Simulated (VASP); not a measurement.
The system is V.

```xyz
1
Lattice="-1.4986 1.4986 1.4986 1.4986 -1.4986 1.4986 1.4986 1.4986 -1.4986" Properties=species:S:1:pos:R:3 pbc="T T T"
V     0.0000    0.0000    0.0000
```

| Quantity | Value |
| --- | --- |
| Program | VASP 6.6.1 |
| Task | relaxation of cell and atoms |
| Functional | LDA |
| Potentials or basis | VASP PAW LDA potentials, release 64 (V_sv) |
| Cutoff | 500 eV |
| k mesh | 20 × 20 × 20 |
| Occupations | gaussian, width 0.1 eV |
| Spin | no spin polarisation |

At the start: pressure -12.9 GPa; volume 13.46 Å³/atom.

**Question.** Where does the relaxation end?

**Answer.** Over 4 steps the energy falls by 38.0 meV/atom and the volume is 12.57 Å³/atom (-6.7 %); space group Im-3m (No. 229, to 0.1 Å) before and after.

The path:
```
step  energy change (eV)  largest force (eV/Å)  pressure (GPa)  volume (Å³)
   1              0.0000                0.0000          -12.87        13.46
   2              0.0347                0.0000           22.72        11.46
   3             -0.0379                0.0000           -0.33        12.58
   4             -0.0380                0.0000           -0.02        12.57
```

Final structure:
```xyz
1
Lattice="-1.4646 1.4646 1.4646 1.4646 -1.4646 1.4646 1.4646 1.4646 -1.4646" Properties=species:S:1:pos:R:3 pbc="T T T"
V     0.0000    0.0000    0.0000
```

Timing: the LDA cell relaxation behind this needed 58 s (wall time) on one MPI rank of Intel Xeon (Emerald Rapids). Command: `mpirun -np 1 vasp_std > vasp.out`. The host was shared with other jobs.
